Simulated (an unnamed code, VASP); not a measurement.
**One calculation of Pt, two programs**

File POSCAR:

```
Pt
1.0
   -1.5204074625      1.5204074625      1.6724482087
    1.5204074625     -1.5204074625      1.6724482087
    1.5204074625      1.5204074625     -1.6724482087
Pt
1
Direct
    0.0000000000      0.0000000000      0.0000000000
```

The input INCAR.step1:

```
SYSTEM = Pt
PREC     = Accurate       ! precision mode
ENCUT    = 520            ! plane-wave cutoff, eV
ISMEAR   = 0              ! smearing method
SIGMA    = 0.15           ! smearing width, eV
LREAL    = .False.        ! projectors in reciprocal space
LASPH    = .True.         ! aspherical terms in the spheres
NELM     = 80             ! most SCF steps
NBANDS   = 11             ! bands
GGA      = PE             ! functional
ALGO     = Normal         ! electronic algorithm
EDIFF    = 1E-4           ! SCF threshold, eV
LWAVE    = .True.         ! write WAVECAR
LCHARG   = .False.        ! write CHGCAR
```

Contents of INCAR.step2:

```
SYSTEM = Pt
PREC     = Accurate       ! precision mode
ENCUT    = 520            ! plane-wave cutoff, eV
EDIFF    = 1E-7           ! SCF threshold, eV
ISMEAR   = 0              ! smearing method
SIGMA    = 0.15           ! smearing width, eV
LREAL    = .False.        ! projectors in reciprocal space
LASPH    = .True.         ! aspherical terms in the spheres
NELM     = 80             ! most SCF steps
ALGO     = Normal         ! electronic algorithm
ISIF     = 2              ! what is computed and relaxed
LWAVE    = .False.        ! write WAVECAR
LCHARG   = .False.        ! write CHGCAR
METAGGA  = R2SCAN         ! meta-GGA
LMIXTAU  = .True.       
NBANDS   = 11             ! bands
ISTART   = 1
```

Contents of KPOINTS:

```
regular mesh
0
Gamma
  30 30 30
  0 0 0
```

Input for the unnamed code:

```yaml
crystal:
  lattice:
    - [-1.5204074625, 1.5204074625, 1.6724482087]
    - [1.5204074625, -1.5204074625, 1.6724482087]
    - [1.5204074625, 1.5204074625, -1.6724482087]
  atoms:
    - { symbol: Pt, position: [0.0, 0.0, 0.0] }
basis:
  ecutwfc: 500
kpoints:
  mp_grid: { grid: [30, 30, 30] }
hamiltonian:
  xc: r2scan
scf:
  occupations: { method: gaussian, width: 0.15 }
output:
  forces: true
  stress: true
  eigenvalues: true
```

Alike in both runs: task single point; functional r2SCAN; k mesh 30 × 30 × 30; occupations gaussian, width 0.15 eV; no spin polarisation.

|  | VASP | unnamed code |
| --- | --- | --- |
| version | VASP 6.6.1 | unnamed code |
| potentials or method | VASP PAW PBE potentials, release 64 (Pt) | scalar-relativistic, plane waves, PAW |
| plane-wave cutoff (eV) | 520 | 500 |
| valence electrons in the cell | 10 | 18 |

|  | VASP | unnamed code | unnamed code less VASP |
| --- | --- | --- | --- |
| gap on the k mesh at the Fermi level (eV) | none | none | - |
| pressure (GPa) | 0.3 | -0.3 | -0.63 |
| traceless stress, the component that is largest in VASP (GPa) | 3.87 | 3.82 | -0.046 |

VASP's potentials were made for PBE, not for r2SCAN. A gap of «none» marks a metal or a gap that the smearing closes. VASP's potentials hold 10 valence electrons a cell and the unnamed code's 18, so a difference there can come from the potentials and not from the codes.

Spin-orbit coupling is off throughout.

Run times:

- unnamed code: 24 s of wall time on 1 thread of an Intel Xeon Platinum 8488C (Sapphire Rapids), started by `dft run input.yaml --threads 1 --pin off --max-ram 2560MiB --backend cpu --events-out ev --progress --plain --runs-dir out`.

Each time is that of a single run on a host shared with other jobs, which can slow it. A time includes anything else that the run computed. The unnamed code was a development build. These times show the scale of the cost.
